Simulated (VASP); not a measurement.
**Mo: single point with LDA**

Mo:

```xyz
1
Lattice="-1.4453 1.4453 1.6967 1.4453 -1.4453 1.6967 1.4453 1.4453 -1.6967" Properties=species:S:1:pos:R:3 pbc="T T T"
Mo    0.0000    0.0000    0.0000
```

This cell differs from its parent crystal: strain -0.080 along x and y, +0.080 along z.

```json
{
  "Program": "VASP 6.6.1",
  "Task": "single point",
  "Functional": "LDA",
  "Potentials or basis": "VASP PAW LDA potentials, release 64 (Mo_sv)",
  "Cutoff": "500 eV",
  "k mesh": "22 × 22 × 22",
  "Occupations": "gaussian, width 0.15 eV",
  "Spin": "no spin polarisation"
}
```

| Quantity | Value |
| --- | --- |
| Pressure | 24.1 GPa |
| Band gap on the k mesh | zero (bands 7 and 8 overlap by 5.59 eV) |

Stress tensor (GPa, compression positive):
```
36.53  0.00  0.00
 0.00 36.53  0.00
 0.00  0.00 -0.81
```

Levels at points of the mesh, in eV from the Fermi level:
```tsv
k point	band 5	band 6	band 7	band 8	band 9	band 10
(0.00, 0.00, 0.00)	-7.45	-1.84	-1.84	-0.03	0.39	2.68
(0.50, 0.00, 0.00)	-5.75	-2.96	0.19	1.83	3.30	5.15
(0.50, 0.50, 0.00)	-6.10	-4.98	3.19	3.55	3.67	5.74
(0.50, 0.50, 0.50)	-6.36	-5.91	4.31	4.94	4.94	7.28
```

Wall time 100 s on 1 thread of Intel Xeon 8481C, on a shared host, peak memory 0.24 GiB.

Caveat: the cell differs from its parent crystal (strain -0.080 along x and y, +0.080 along z); the stress differs along the axes, from -1 to 37 GPa.
